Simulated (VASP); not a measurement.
Write the native input for VASP 6.6.1 that does the following.

```
Task                   : relaxation of cell and atoms
Functional             : PBE
Potentials or basis    : VASP PAW PBE potentials, release 64 (Al, B, P)
Cutoff                 : 500 eV
k mesh                 : 4 × 4 × 4
Occupations            : gaussian, width 0.2 eV
Spin                   : no spin polarisation
Dipole correction      : no
Further INCAR settings : ALGO = Normal; EDIFF = 1e-07; IBRION = 2; EDIFFG = -0.08; NSW = 36; ISIF = 3
```

The structure of Al4B3P lies in POSCAR:

```
Al4B3P
1.0
    4.8682208700      0.0000000000      0.0000000000
    0.0000000000      4.8682208700      0.0000000000
    0.0000000000      0.0000000000      4.8682208700
Al B P
4 3 1
Direct
    0.5000000000      0.0000000000      0.0000000000
    0.0000000000      0.5000000000      0.0000000000
    0.0000000000      0.0000000000      0.5000000000
    0.5000000000      0.5000000000      0.5000000000
    0.0000000000      0.5000000000      0.5000000000
    0.5000000000      0.0000000000      0.5000000000
    0.5000000000      0.5000000000      0.0000000000
    0.0000000000      0.0000000000      0.0000000000
```

The cell was generated, and may not be a known phase.

One way to write it, as run:

INCAR

```
SYSTEM = Al4B3P
PREC = Accurate ; ENCUT = 500
EDIFF = 1E-7 ; ISMEAR = 0
SIGMA = 0.2 ; LREAL = .FALSE.
LASPH = .TRUE. ; NELM = 120
ALGO = Normal ; ISIF = 3
LWAVE = .FALSE. ; LCHARG = .FALSE.
GGA = PE ; IBRION = 2
NSW = 36 ; EDIFFG = -0.08
GGA_COMPAT = .FALSE. ; NELMIN = 4
```

KPOINTS

```
regular mesh
0
G
  4 4 4
  0 0 0
```

Potentials or basis: VASP PAW PBE potentials, release 64 (Al, B, P).

The run is started by

```console
$ cat potpaw_PBE.64/Al/POTCAR potpaw_PBE.64/B/POTCAR potpaw_PBE.64/P/POTCAR > POTCAR
$ mpirun -np 1 vasp_std > vasp.out
```

It gave:

The relaxed volume is 12.99 Å³/atom and the relaxed cell is a = 4.701 Å, b = 4.701 Å, c = 4.701 Å, α = 90.00°, β = 90.00°, γ = 90.00°. The space group after relaxing (to 0.1 Å) is Pm-3m (No. 221), the energy gained by relaxing is 48.9 meV/atom and the ionic steps are 3. The pressure after relaxing is 0.0 GPa. The band gap on the k mesh is zero (bands 13 and 14 overlap by 2.36 eV).

Wall time 43 s on 1 thread of Intel Xeon 8481C (shared host), peak memory 0.21 GiB.
